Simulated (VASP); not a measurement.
# Sr4Ti3FeO12 (P4/mmm) in VASP: single point with PBEsol+U

Aim: the single point of Sr4Ti3FeO12 with PBEsol+U.

All numbers are computed with VASP 6.6.1; they aren't measurements. Logs are shortened: lines on timing, memory, paths and dates and some standing lists are left out, and cuts for length are marked.

## 1. The cell of the first run

Symmetry: P4/mmm, No. 123, tetragonal system. Conventional cell: a = 5.520 Å, b = 5.520 Å, c = 7.807 Å, α = 90.00°, β = 90.00°, γ = 90.00°. Within 3.6 Å of Sr (site symmetry 2mm) lie 12 O at 2.75 to 2.77 Å and 2 Fe at 3.37 Å and 6 Ti at 3.37 to 3.39 Å. Within 2.6 Å of Fe (site symmetry 4/mmm) lie 6 O at 1.95 to 1.96 Å. Within 2.6 Å of Ti (site symmetry 4/mmm) lie 6 O at 1.95 Å. Ti (site symmetry 4/mmm) has 6 O at 1.95 Å within 2.6 Å. Within 2.6 Å of Ti (site symmetry 4/mmm) lie 6 O at 1.95 Å. Within 2.6 Å of O (site symmetry 4mm) lie 1 Ti at 1.95 Å and 1 Fe at 1.96 Å. O (site symmetry 4mm) has 2 Ti at 1.95 Å within 2.6 Å. O (site symmetry m2m) has 1 Ti at 1.95 Å and 1 Fe at 1.95 Å within 2.6 Å.

## 2. Single point, PBEsol+U

INCAR reads:

```
SYSTEM = Sr4Ti3FeO12
PREC = Accurate ; ENCUT = 520
EDIFF = 1E-7 ; ISMEAR = 0
SIGMA = 0.05 ; LREAL = Auto
LASPH = .TRUE. ; NELM = 150
ALGO = Normal ; ISIF = 2
LWAVE = .FALSE. ; LCHARG = .FALSE.
LMAXMIX = 4 ; LDAU = .TRUE.
LDAUTYPE = 2 ; LDAUL = -1 2 -1 -1
LDAUU = 0 4 0 0 ; LDAUJ = 0 0 0 0
LDAUPRINT = 1 ; GGA = PS
NBANDS = 94
```

KPOINTS reads:

```
Automatic mesh
0
G
  3 3 2
  0 0 0
```

POSCAR reads:

```
Sr4Ti3FeO12
1.0
    3.9033639000      3.9033639000      0.0000000000
   -3.9033639000      3.9033639000      0.0000000000
    0.0000000000      0.0000000000      7.8067278000
Sr Fe Ti O
4 1 3 12
Direct
    0.5000000000      0.0000000000      0.2481632609
    0.5000000000      0.0000000000      0.7518367391
    0.0000000000      0.5000000000      0.2481632609
    0.0000000000      0.5000000000      0.7518367391
    0.0000000000      1.0000000000      1.0000000000
    0.0000000000      1.0000000000      0.5000000000
    0.5000000000      0.5000000000      1.0000000000
    0.5000000000      0.5000000000      0.5000000000
    0.0000000000      1.0000000000      0.2505346730
    0.0000000000      1.0000000000      0.7494653270
    0.5000000000      0.5000000000      0.2498405822
    0.5000000000      0.5000000000      0.7501594178
    0.2502656258      0.7497343742      1.0000000000
    0.2502331082      0.7497668918      0.5000000000
    0.7497343742      0.2502656258      1.0000000000
    0.7497668918      0.2502331082      0.5000000000
    0.2502656258      0.2502656258      1.0000000000
    0.2502331082      0.2502331082      0.5000000000
    0.7497343742      0.7497343742      1.0000000000
    0.7497668918      0.7497668918      0.5000000000
```

Potentials or basis: VASP PAW PBE potentials, release 64 (Sr_sv, Fe, Ti_sv, O).

The run is started by

```sh
cat potpaw_PBE.64/Sr_sv/POTCAR potpaw_PBE.64/Fe/POTCAR potpaw_PBE.64/Ti_sv/POTCAR potpaw_PBE.64/O/POTCAR > POTCAR
mpirun -np 1 vasp_std > vasp.out
```

OUTCAR:

```text
SYSTEM = Sr4Ti3FeO12
   PREC = Accurate
   ENCUT = 520
   EDIFF = 1E-7
   ISMEAR = 0
   LREAL = Auto
   LASPH = .TRUE.
   NELM = 150
   ISIF = 2
   GGA = PS

 ion  position               nearest neighbor table
   1  0.500  0.000  0.248-  13 2.75  15 2.75  17 2.75  19 2.75  11 2.76  11 2.76   9 2.76   9 2.76
                            16 2.77  20 2.77  14 2.77  18 2.77   7 3.37   5 3.37   5 3.37   7 3.37
   2  0.500  0.000  0.752-  13 2.75  15 2.75  17 2.75  19 2.75  12 2.76  12 2.76  10 2.76  10 2.76
                            16 2.77  20 2.77  14 2.77  18 2.77   7 3.37   5 3.37   5 3.37   7 3.37
   3  0.000  0.500  0.248-  13 2.75  15 2.75  17 2.75  19 2.75  11 2.76  11 2.76   9 2.76   9 2.76
                            16 2.77  20 2.77  14 2.77  18 2.77   5 3.37   5 3.37   7 3.37   7 3.37
   4  0.000  0.500  0.752-  13 2.75  15 2.75  17 2.75  19 2.75  12 2.76  12 2.76  10 2.76  10 2.76
                            16 2.77  20 2.77  14 2.77  18 2.77   5 3.37   5 3.37   7 3.37   7 3.37
   5  0.000  0.000  0.000-  13 1.95  15 1.95  17 1.95  19 1.95   9 1.96  10 1.96   3 3.37   4 3.37
                             1 3.37   2 3.37   3 3.37   4 3.37   1 3.37   2 3.37
   6  0.000  0.000  0.500-   9 1.95  10 1.95  14 1.95  16 1.95  18 1.95  20 1.95   3 3.39   4 3.39
                             1 3.39   2 3.39   3 3.39   4 3.39   1 3.39   2 3.39
   7  0.500  0.500  0.000-  13 1.95  15 1.95  17 1.95  19 1.95  11 1.95  12 1.95   3 3.37   4 3.37
                             1 3.37   2 3.37   1 3.37   2 3.37   3 3.37   4 3.37
   8  0.500  0.500  0.500-  14 1.95  16 1.95  18 1.95  20 1.95  11 1.95  12 1.95   3 3.39   4 3.39
                             1 3.39   2 3.39   1 3.39   2 3.39   3 3.39   4 3.39
   9  0.000  0.000  0.251-   6 1.95   5 1.96   1 2.76   3 2.76   3 2.76   1 2.76
  10  0.000  0.000  0.749-   6 1.95   5 1.96   2 2.76   4 2.76   4 2.76   2 2.76
  11  0.500  0.500  0.250-   7 1.95   8 1.95   1 2.76   3 2.76   1 2.76   3 2.76
  12  0.500  0.500  0.750-   7 1.95   8 1.95   2 2.76   4 2.76   2 2.76   4 2.76
  13  0.250  0.750  0.000-   7 1.95   5 1.95   3 2.75   4 2.75   1 2.75   2 2.75
  14  0.250  0.750  0.500-   8 1.95   6 1.95   3 2.77   4 2.77   1 2.77   2 2.77
  15  0.750  0.250  0.000-   7 1.95   5 1.95   3 2.75   4 2.75   1 2.75   2 2.75
  16  0.750  0.250  0.500-   8 1.95   6 1.95   3 2.77   4 2.77   1 2.77   2 2.77
  17  0.250  0.250  0.000-   7 1.95   5 1.95   3 2.75   4 2.75   1 2.75   2 2.75
  18  0.250  0.250  0.500-   8 1.95   6 1.95   3 2.77   4 2.77   1 2.77   2 2.77
  19  0.750  0.750  0.000-   7 1.95   5 1.95   3 2.75   4 2.75   1 2.75   2 2.75
  20  0.750  0.750  0.500-   8 1.95   6 1.95   3 2.77   4 2.77   1 2.77   2 2.77

  LATTYP: Found a simple tetragonal cell.
 ALAT       =     5.5201901663
 C/A-ratio  =     1.4142135624

  Lattice vectors:

 A1 = (   3.9033639000,   3.9033639000,   0.0000000000)
 A2 = (  -3.9033639000,   3.9033639000,   0.0000000000)
[... 214 lines left out ...]
  o =  0.7105  v =  1.0000  0.0000  0.0000  0.0000  0.0000  0.0000  0.0000  0.0000  0.0000  0.0000      0.0000  0.0000  0.0000  0.0000  0.0000  0.0000  0.0000  0.0000  0.0000  0.0000
  o =  0.7105  v =  0.0000  0.0000  0.0000  0.0000  0.0000  1.0000  0.0000  0.0000  0.0000  0.0000      0.0000  0.0000  0.0000  0.0000  0.0000  0.0000  0.0000  0.0000  0.0000  0.0000
  o =  0.8444  v =  0.0000  0.9860  0.0000  0.1670  0.0000  0.0000  0.0000  0.0000  0.0000  0.0000      0.0000  0.0000  0.0000  0.0000  0.0000  0.0000  0.0000  0.0000  0.0000  0.0000
  o =  0.8444  v =  0.0000  0.0000  0.0000  0.0000  0.0000  0.0000  0.9860  0.0000  0.1670  0.0000      0.0000  0.0000  0.0000  0.0000  0.0000  0.0000  0.0000  0.0000  0.0000  0.0000
  o =  0.8444  v =  0.0000  0.0000  0.0000  0.0000  0.0000  0.0000  0.1670 -0.0000 -0.9860 -0.0000      0.0000  0.0000  0.0000  0.0000  0.0000  0.0000  0.0000  0.0000  0.0000  0.0000
  o =  0.8444  v =  0.0000  0.1670 -0.0000 -0.9860 -0.0000  0.0000  0.0000  0.0000  0.0000  0.0000      0.0000  0.0000  0.0000  0.0000  0.0000  0.0000  0.0000  0.0000  0.0000  0.0000

 number of electron     155.9999983 magnetization

 Free energy of the ion-electron system (eV)
  ---------------------------------------------------
  ext. energy  EPLUGINS =         0.00000000
  ---------------------------------------------------
  free energy    TOTEN  =      -157.58036873 eV

  energy without entropy =     -157.55024989  energy(sigma->0) =     -157.56530931

 E-fermi :   3.6287     XC(G=0): -11.5195

 val. band max:        3.6223347127   @ k =   0.0000   0.0000   0.0000
 cond. band min:       3.6318038856   @ k =   0.3333   0.3333   0.5000
 fundamental gap:      0.0094691730
 Fermi energy:         3.6287049081

 k-point     1 :       0.0000    0.0000    0.0000
  band No.  band energies     occupation
      1     -52.5735      2.00000
      2     -52.5529      2.00000
      3     -52.5468      2.00000
      4     -29.0639      2.00000
      5     -28.9888      2.00000
      6     -28.9888      2.00000
[... 547 lines left out ...]
     89       7.5057      0.00000
     90       7.5863      0.00000
 [bands above 90 left out]

------------------------ aborting loop because EDIFF is reached ----------------------------------------

  FORCE on cell =-STRESS in cart. coord.  units (eV):
  Direction    XX          YY          ZZ          XY          YZ          ZX
  --------------------------------------------------------------------------------------
  -------------------------------------------------------------------------------------
  Total       -8.2498670     -8.2498670     -6.8804568      0.0000000     -0.0000000     -0.0000000
  in kB      -55.5623256    -55.5623256    -46.3394355      0.0000000     -0.0000000     -0.0000000
  external PRESSURE =     -52.4880289 kB  Pullay stress =       0.0000000 kB

 VOLUME and BASIS-vectors are now :
 -----------------------------------------------------------------------------
  energy-cutoff  :      520.00
  volume of cell :      237.89
      direct lattice vectors                 reciprocal lattice vectors
     3.903363900  3.903363900  0.000000000     0.128094642  0.128094642  0.000000000
    -3.903363900  3.903363900  0.000000000    -0.128094642  0.128094642  0.000000000
     0.000000000  0.000000000  7.806727800     0.000000000  0.000000000  0.128094642

 POSITION                                       TOTAL-FORCE (eV/Angst)
 -----------------------------------------------------------------------------------
      1.95168      1.95168      1.93734        -0.000000      0.000000     -0.122873
      1.95168      1.95168      5.86938        -0.000000      0.000000      0.122873
     -1.95168      1.95168      1.93734        -0.000000      0.000000     -0.122873
     -1.95168      1.95168      5.86938        -0.000000      0.000000      0.122873
      0.00000      0.00000      0.00000        -0.000000      0.000000      0.000000
      0.00000      0.00000      3.90336        -0.000000      0.000000      0.000000
[... 12 lines left out ...]
      0.00000      5.85297      0.00000        -0.000000      0.660786      0.000000
      0.00000      5.85323      3.90336        -0.000000     -0.049954      0.000000
 -----------------------------------------------------------------------------------
    total drift:                                0.000000      0.000000      0.000000

  FREE ENERGIE OF THE ION-ELECTRON SYSTEM (eV)
  ---------------------------------------------------
  free  energy   TOTEN  =      -157.5803687345 eV

  energy  without entropy=     -157.5502498861  energy(sigma->0) =     -157.56530931
```

OSZICAR:

```text
N       E                     dE             d eps       ncg     rms          rms(c)
DAV:   1     0.211052477901E+04    0.21105E+04   -0.77051E+04  1152   0.182E+03
DAV:   2     0.214758202299E+03   -0.18958E+04   -0.17905E+04  1156   0.540E+02
[... 14 lines left out ...]
DAV:  17    -0.157580599398E+03   -0.37257E-03   -0.59533E-04  1592   0.157E-01    0.330E-01
DAV:  18    -0.157580452331E+03    0.14707E-03   -0.20528E-04  1634   0.109E-01    0.191E-01
DAV:  19    -0.157580364058E+03    0.88274E-04   -0.16979E-04  1624   0.109E-01    0.554E-02
DAV:  20    -0.157580366797E+03   -0.27392E-05   -0.29566E-05  1496   0.272E-02    0.387E-02
DAV:  21    -0.157580368887E+03   -0.20896E-05   -0.44033E-06  1608   0.119E-02    0.136E-02
DAV:  22    -0.157580368640E+03    0.24618E-06   -0.14196E-06  1480   0.970E-03    0.809E-03
DAV:  23    -0.157580368734E+03   -0.94022E-07   -0.47422E-07  1136   0.575E-03
   1 F= -.15758037E+03 E0= -.15756531E+03  d E =-.301188E-01
```

Run time: 11 min. Hardware: 1 thread of AMD EPYC 7R13, shared host; peak memory 0.34 GiB.

What came out:

* Free energy: -157.5804 eV
* Pressure: -5.2 GPa
* Largest force: 0.661 eV/Å
* Band gap on the k mesh: zero (band 78 reaches 3.72 eV, above the bottom of band 79 at 3.59 eV)

Forces on the atoms (eV/Å):
```
Sr   0.000  0.000 -0.123
Sr   0.000  0.000  0.123
Sr   0.000  0.000 -0.123
Sr   0.000  0.000  0.123
Fe   0.000  0.000  0.000
Ti   0.000  0.000  0.000
Ti   0.000  0.000  0.000
Ti   0.000  0.000  0.000
O    0.000  0.000 -0.518
O    0.000  0.000  0.518
O    0.000  0.000  0.171
O    0.000  0.000 -0.171
O   -0.661  0.000  0.000
O    0.050  0.000  0.000
O    0.661  0.000  0.000
O   -0.050  0.000  0.000
O    0.000 -0.661  0.000
O    0.000  0.050  0.000
O    0.000  0.661  0.000
O    0.000 -0.050  0.000
```

Stress tensor (GPa, compression positive):
```
-5.56  0.00  0.00
 0.00 -5.56  0.00
 0.00  0.00 -4.63
```

Eigenvalues of the final occupation matrices:
| site | spin | trace | eigenvalues |
| --- | --- | --- | --- |
| site 5 d | 1 | 3.10 | 0.34 0.36 0.71 0.84 0.84 |
| site 5 d | 2 | 3.10 | 0.34 0.36 0.71 0.84 0.84 |

Caveat: the k points lie up to 0.40 Å⁻¹ apart; the PAW data sets were made with another functional, which shifts forces and pressure a little; the run has no spin polarisation; U without spin polarisation on a metal has little footing. Spin polarisation is off, so any magnetic state and its effect on volume and gap are missing.
